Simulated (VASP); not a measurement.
# FeCu (Cmmm) in VASP: a series of runs

Runs on FeCu. Level: PBE. Tasks: single point.

Everything below comes from runs of VASP 6.6.1. Logs are shortened: lines on timing, memory, paths and dates and some standing lists are left out, and cuts for length are marked.

## (1) The cell of the first run

The structure is orthorhombic, space group Cmmm (No. 65). The conventional cell has a = 2.877 Å, b = 3.976 Å, c = 4.138 Å, α = 90.00°, β = 90.00°, γ = 90.00°. Within 3.2 Å of Fe (site symmetry mmm) lie 6 Fe at 2.45 to 2.88 Å and 8 Cu at 2.52 to 2.87 Å. Cu (site symmetry mmm) has 6 Cu at 2.45 to 2.88 Å and 8 Fe at 2.52 to 2.87 Å within 3.2 Å.

## (2) Single point, PBE, collinear spin, ferromagnetic start

INCAR

```
PREC     = Accurate       # precision mode
ENCUT    = 820            # plane-wave cutoff, eV
EDIFF    = 1E-6           # SCF threshold, eV
ISMEAR   = 0              # smearing method
SIGMA    = 0.1            # smearing width, eV
LREAL    = False          # projectors in reciprocal space
LASPH    = True           # aspherical terms in the spheres
NELM     = 200            # most SCF steps
ALGO     = Normal         # electronic algorithm
ISIF     = 2              # what is computed and relaxed
LWAVE    = False          # write WAVECAR
LCHARG   = False          # write CHGCAR
ISPIN    = 2              # spin polarisation
MAGMOM   = 4 0            # initial moments
LORBIT   = 11             # projections on sites
LMAXMIX  = 4              # l up to which the mixer works
GGA      = PE             # functional
NBANDS   = 28             # bands
GGA_COMPAT= False
```

KPOINTS

```
regular mesh
0
Gamma
  8 8 4
```

POSCAR

```
FeCu
1.0
    1.4382720000     -1.9879340000      0.0000000000
    1.4382720000      1.9879340000      0.0000000000
    0.0000000000      0.0000000000      4.1381350000
Fe Cu
1 1
Direct
    0.0000000000      0.0000000000      0.0000000000
    0.5000000000      0.5000000000      0.5000000000
```

Potentials or basis: VASP PAW PBE potentials, release 64 (Fe_sv, Cu_sv_GW).

Run with:

```console
$ cat potpaw_PBE.64/Fe_sv/POTCAR potpaw_PBE.64/Cu_sv_GW/POTCAR > POTCAR
$ mpirun -np 1 vasp_std > vasp.out
```

OUTCAR:

```text
PREC = Accurate
   ENCUT = 820
   EDIFF = 1E-6
   ISMEAR = 0
   LREAL = False
   LASPH = True
   NELM = 200
   ISIF = 2
   ISPIN = 2
   LORBIT = 11
   GGA = PE

 ion  position               nearest neighbor table
   1  0.000  0.000  0.000-   2 2.52   2 2.52   2 2.52   2 2.52
   2  0.500  0.500  0.500-   1 2.52   1 2.52   1 2.52   1 2.52

  LATTYP: Found a base centered orthorhombic cell.
 ALAT       =     2.8765440000
 B/A-ratio  =     1.3821683242
 C/A-ratio  =     1.4385787250

  Lattice vectors:

 A1 = (   1.4382720000,  -1.9879340000,   0.0000000000)
 A2 = (   1.4382720000,   1.9879340000,   0.0000000000)
 A3 = (   0.0000000000,   0.0000000000,   4.1381350000)

Analysis of symmetry for initial positions (statically):
=====================================================================
 Subroutine PRICEL returns:
 Original cell was already a primitive cell.

 Routine SETGRP: Setting up the symmetry group for a
 base centered orthorhombic supercell.

 Subroutine GETGRP returns: Found  8 space group operations
 (whereof  8 operations were pure point group operations)
 out of a pool of  8 trial point group operations.

The static configuration has the point symmetry D_2h.

Analysis of symmetry for dynamics (positions and initial velocities):
=====================================================================
 Subroutine PRICEL returns:
 Original cell was already a primitive cell.

 Routine SETGRP: Setting up the symmetry group for a
 base centered orthorhombic supercell.

 Subroutine GETGRP returns: Found  8 space group operations
 (whereof  8 operations were pure point group operations)
 out of a pool of  8 trial point group operations.

The dynamic configuration has the point symmetry D_2h.

Analysis of structural, dynamic, and magnetic symmetry:
=====================================================================
 Subroutine PRICEL returns:
 Original cell was already a primitive cell.

 Routine SETGRP: Setting up the symmetry group for a
 base centered orthorhombic supercell.

 Subroutine GETGRP returns: Found  8 space group operations
 (whereof  8 operations were pure point group operations)
 out of a pool of  8 trial point group operations.

The overall configuration has the point symmetry D_2h.

 Subroutine INISYM returns: Found  8 space group operations
 (whereof  8 operations are pure point group operations),
 and found     1 'primitive' translations

[... 115 lines left out ...]
  volume/ion in A,a.u.               =      11.83        79.84
  Fermi-wavevector in a.u.,A,eV,Ry     =   1.865255  3.524822 47.337085  3.479178
  Thomas-Fermi vector in A             =   2.912212
   LORBIT       =     11    0 simple, 1 ext, 2 COOP (PROOUT), +10 PAW based schemes
   GGA     = PE    functional components
   LHFCALC =     F    Hartree Fock is set to
   AEXX    =    0.0000 exact exchange contribution
   IVDW    =     0    specifies the selected vdW correction
   LEPSILON=     F    determine dielectric tensor
   LRPA    =     F    only Hartree local field effects (RPA)
 spin polarized calculation
 Gauss-broadening in eV      SIGMA  =   0.10
  energy-cutoff  :      820.00
  volume of cell :       23.66
 maximum number of plane-waves:      1280
   NGX = 11   NGY = 11   NGZ = 19

 number of electron      35.0000026 magnetization       2.6317371

 Free energy of the ion-electron system (eV)
  ---------------------------------------------------
  ext. energy  EPLUGINS =         0.00000000
  ---------------------------------------------------
  free energy    TOTEN  =       -11.82601690 eV

  energy without entropy =      -11.81671692  energy(sigma->0) =      -11.82136691

 E-fermi :   9.7181     XC(G=0): -13.4113

 val. band max:        9.7042633051   @ k =  -0.3750   0.2500   0.0000
 cond. band min:       9.7192332724   @ k =  -0.2500   0.2500   0.2500
 fundamental gap:      0.0149699673
 Fermi energy:         9.7181328673

 spin component 1

 k-point     1 :       0.0000    0.0000    0.0000
  band No.  band energies     occupation
      1    -103.2031      1.00000
      2     -78.6538      1.00000
      3     -60.6085      1.00000
      4     -60.5197      1.00000
      5     -60.4650      1.00000
      6     -44.8836      1.00000
[... 733 lines left out ...]
     27      32.2877      0.00000
     28      35.3389      0.00000

 [... further k-points ...]

 spin component 2

 k-point     1 :       0.0000    0.0000    0.0000
  band No.  band energies     occupation
      1    -103.0282      1.00000
      2     -75.6726      1.00000
      3     -60.4043      1.00000
      4     -60.3609      1.00000
      5     -60.3230      1.00000
      6     -41.8277      1.00000
[... 733 lines left out ...]
     27      32.4945      0.00000
     28      35.3986      0.00000

 [... further k-points ...]

------------------------ aborting loop because EDIFF is reached ----------------------------------------

  FORCE on cell =-STRESS in cart. coord.  units (eV):
  Direction    XX          YY          ZZ          XY          YZ          ZX
  --------------------------------------------------------------------------------------
  -------------------------------------------------------------------------------------
  Total        0.0832701     -0.0045803      0.0407528      0.0000000      0.0000000      0.0000000
  in kB        5.6379618     -0.3101194      2.7592436      0.0000000      0.0000000      0.0000000
  external PRESSURE =       2.6956953 kB  Pullay stress =       0.0000000 kB

 VOLUME and BASIS-vectors are now :
 -----------------------------------------------------------------------------
  energy-cutoff  :      820.00
  volume of cell :       23.66
      direct lattice vectors                 reciprocal lattice vectors
     1.438272000 -1.987934000  0.000000000     0.347639389 -0.251517405  0.000000000
     1.438272000  1.987934000  0.000000000     0.347639389  0.251517405  0.000000000
     0.000000000  0.000000000  4.138135000     0.000000000  0.000000000  0.241654755

 POSITION                                       TOTAL-FORCE (eV/Angst)
 -----------------------------------------------------------------------------------
      0.00000      0.00000      0.00000         0.000000      0.000000      0.000000
      1.43827      0.00000      2.06907         0.000000     -0.000000      0.000000
 -----------------------------------------------------------------------------------
    total drift:                                0.000000      0.000000     -0.000000

  FREE ENERGIE OF THE ION-ELECTRON SYSTEM (eV)
  ---------------------------------------------------
  free  energy   TOTEN  =       -11.8260169038 eV

  energy  without entropy=      -11.8167169226  energy(sigma->0) =      -11.82136691

 total charge

# of ion       s       p       d       f       tot
--------------------------------------------------
    1        2.174   6.022   5.530   0.000  13.726
    2        2.307   6.441   8.852   0.004  17.604
--------------------------------------------------
tot          4.482  12.462  14.383   0.004  31.331

 magnetization (x)

# of ion       s       p       d       f       tot
--------------------------------------------------
    1        0.006   0.003   2.493   0.000   2.502
    2       -0.010  -0.047   0.138   0.000   0.080
--------------------------------------------------
tot         -0.005  -0.044   2.631   0.000   2.582
```

stdout:

```text
POSCAR found type information on POSCAR FeCu
 POSCAR found :  2 types and       2 ions
 scaLAPACK will be used
 LDA part: xc-table for (Slater+PW92), standard interpolation
 POSCAR, INCAR and KPOINTS ok, starting setup
 FFT: planning ... GRIDC
 FFT: planning ... GRID_SOFT
 FFT: planning ... GRID
 WAVECAR not read
 entering main loop
```

Wall time 74 s (1 thread of Intel Xeon Platinum 8488C (Sapphire Rapids), shared host); peak memory 0.29 GiB.

Results:

| Property | Result |
| --- | --- |
| Free energy | -11.8260 eV |
| Pressure | 0.3 GPa |
| Net moment | 2.63 μB per cell |
| Site moments | Fe +2.50; Cu +0.08 μB |
| Valence electrons inside the program's atomic spheres | Fe 13.73; Cu 17.60 |

Stress tensor (GPa, compression positive):
```
 0.56  0.00  0.00
 0.00 -0.03  0.00
 0.00  0.00  0.28
```

Caveat: the k points lie up to 0.38 Å⁻¹ apart.

## (3) Single point, PBE, collinear spin, ferromagnetic start

INCAR

```
SYSTEM = FeCu
PREC     = Accurate       ! precision mode
ENCUT    = 520            ! plane-wave cutoff, eV
EDIFF    = 1E-6           ! SCF threshold, eV
ISMEAR   = 0              ! smearing method
SIGMA    = 0.1            ! smearing width, eV
LREAL    = .FALSE.        ! projectors in reciprocal space
LASPH    = .TRUE.         ! aspherical terms in the spheres
NELM     = 150            ! most SCF steps
ALGO     = Normal         ! electronic algorithm
ISIF     = 2              ! what is computed and relaxed
LWAVE    = .FALSE.        ! write WAVECAR
LCHARG   = .FALSE.        ! write CHGCAR
ISPIN    = 2              ! spin polarisation
MAGMOM   = 4 0            ! initial moments
LORBIT   = 11             ! projections on sites
LMAXMIX  = 4              ! l up to which the mixer works
GGA      = PE             ! functional
NBANDS   = 20             ! bands
```

KPOINTS

```
regular mesh
0
G
  18 18 10
  0 0 0
```

POSCAR is that of step 2.

Potentials or basis: VASP PAW PBE potentials, release 64 (Fe, Cu).

Run with:

```console
$ cat potpaw_PBE.64/Fe/POTCAR potpaw_PBE.64/Cu/POTCAR > POTCAR
$ mpirun -np 1 vasp_std > vasp.out
```

OUTCAR:

```text
SYSTEM = FeCu
   PREC = Accurate
   ENCUT = 520
   EDIFF = 1E-6
   ISMEAR = 0
   LREAL = .FALSE.
   LASPH = .TRUE.
   NELM = 150
   ISIF = 2
   ISPIN = 2
   LORBIT = 11
   GGA = PE

 ion  position               nearest neighbor table
   1  0.000  0.000  0.000-   2 2.52   2 2.52   2 2.52   2 2.52   2 2.87   2 2.87   2 2.87   2 2.87

   2  0.500  0.500  0.500-   1 2.52   1 2.52   1 2.52   1 2.52   1 2.87   1 2.87   1 2.87   1 2.87

  LATTYP: Found a base centered orthorhombic cell.
 ALAT       =     2.8765440000
 B/A-ratio  =     1.3821683242
 C/A-ratio  =     1.4385787250

  Lattice vectors:

 A1 = (   1.4382720000,  -1.9879340000,   0.0000000000)
 A2 = (   1.4382720000,   1.9879340000,   0.0000000000)
 A3 = (   0.0000000000,   0.0000000000,   4.1381350000)

Analysis of symmetry for initial positions (statically):
=====================================================================
 Subroutine PRICEL returns:
 Original cell was already a primitive cell.

 Routine SETGRP: Setting up the symmetry group for a
[... 754 lines left out ...]
      6       4.5409      1.00000
[... 541 lines left out ...]
     19      30.6111      0.00000
     20      31.9445      0.00000

 [... further k-points ...]

------------------------ aborting loop because EDIFF is reached ----------------------------------------

  FORCE on cell =-STRESS in cart. coord.  units (eV):
  Direction    XX          YY          ZZ          XY          YZ          ZX
  --------------------------------------------------------------------------------------
  -------------------------------------------------------------------------------------
  Total        0.2081625      0.0510541      0.2539065      0.0000000      0.0000000      0.0000000
  in kB       14.0940413      3.4567155     17.1912222      0.0000000      0.0000000      0.0000000
  external PRESSURE =      11.5806597 kB  Pullay stress =       0.0000000 kB

 VOLUME and BASIS-vectors are now :
 -----------------------------------------------------------------------------
  energy-cutoff  :      520.00
  volume of cell :       23.66
      direct lattice vectors                 reciprocal lattice vectors
     1.438272000 -1.987934000  0.000000000     0.347639389 -0.251517405  0.000000000
     1.438272000  1.987934000  0.000000000     0.347639389  0.251517405  0.000000000
     0.000000000  0.000000000  4.138135000     0.000000000  0.000000000  0.241654755

 POSITION                                       TOTAL-FORCE (eV/Angst)
 -----------------------------------------------------------------------------------
      0.00000      0.00000      0.00000        -0.000000      0.000000      0.000000
      1.43827      0.00000      2.06907         0.000000     -0.000000      0.000000
 -----------------------------------------------------------------------------------
    total drift:                               -0.000000     -0.000000     -0.000000

  FREE ENERGIE OF THE ION-ELECTRON SYSTEM (eV)
  ---------------------------------------------------
  free  energy   TOTEN  =       -11.6297271516 eV

  energy  without entropy=      -11.6204796209  energy(sigma->0) =      -11.62510339

 total charge

# of ion       s       p       d       tot
------------------------------------------
    1        0.454   0.461   6.211   7.125
    2        0.469   0.439   9.137  10.045
--------------------------------------------------
tot          0.923   0.900  15.348  17.170

 magnetization (x)

# of ion       s       p       d       tot
------------------------------------------
    1        0.003  -0.011   2.523   2.515
    2       -0.016  -0.046   0.122   0.060
--------------------------------------------------
tot         -0.013  -0.057   2.646   2.575
```

stdout:

```text
POSCAR found type information on POSCAR FeCu
 POSCAR found :  2 types and       2 ions
 scaLAPACK will be used
 LDA part: xc-table for (Slater+PW92), standard interpolation
 POSCAR, INCAR and KPOINTS ok, starting setup
 FFT: planning ... GRIDC
 FFT: planning ... GRID_SOFT
 FFT: planning ... GRID
 WAVECAR not read
 entering main loop
```

Wall time 11 min (1 thread of Intel Xeon 8259CL, shared host); peak memory 0.45 GiB.

Results:

```
Free energy                                           : -11.6297 eV
Pressure                                              : 1.2 GPa
Net moment                                            : 2.56 μB per cell
Site moments                                          : Fe +2.52; Cu +0.06 μB
Valence electrons inside the program's atomic spheres : Fe 7.12; Cu 10.04
```

Levels at points of the mesh, in eV from the Fermi level:
Spin up:
```csv
k point,band 7,band 8,band 9,band 10,band 11,band 12,band 13,band 14,band 15,band 16
"(0.00, 0.00, 0.00)",-2.29,-2.25,-1.31,-1.30,-0.91,-0.59,5.03,17.83,18.53,22.16
"(0.50, 0.00, 0.00)",-2.44,-2.16,-1.48,-0.99,0.46,1.63,9.08,9.25,9.40,10.68
"(0.50, 0.50, 0.00)",-1.62,-1.25,-1.01,0.10,0.14,5.82,8.57,8.70,8.79,14.16
"(0.00, 0.00, 0.50)",-2.56,-2.41,-2.29,-1.55,-1.38,-1.33,13.19,13.82,20.40,20.62
"(0.50, 0.00, 0.50)",-1.65,-1.33,-1.15,-0.51,-0.40,0.00,4.81,6.04,16.86,17.35
"(0.50, 0.50, 0.50)",-2.41,-1.69,-1.62,0.13,3.93,4.25,5.69,7.29,11.58,12.49
```
Spin down:
| k point | band 5 | band 6 | band 7 | band 8 | band 9 | band 10 | band 11 | band 12 |
| --- | --- | --- | --- | --- | --- | --- | --- | --- |
| (0.00, 0.00, 0.00) | -2.43 | -2.16 | -1.45 | -1.15 | -0.51 | 1.44 | 1.49 | 1.70 |
| (0.50, 0.00, 0.00) | -2.30 | -2.06 | -1.83 | -1.45 | 0.58 | 1.37 | 1.80 | 3.37 |
| (0.50, 0.50, 0.00) | -1.51 | -1.01 | 0.05 | 0.11 | 0.81 | 0.92 | 2.38 | 6.70 |
| (0.00, 0.00, 0.50) | -2.41 | -2.30 | -2.16 | -1.23 | -0.94 | 1.06 | 1.43 | 1.67 |
| (0.50, 0.00, 0.50) | -2.11 | -1.52 | -0.56 | -0.52 | 0.11 | 1.19 | 1.47 | 1.93 |
| (0.50, 0.50, 0.50) | -2.55 | -2.14 | -1.50 | -0.06 | 0.64 | 2.38 | 4.56 | 4.73 |
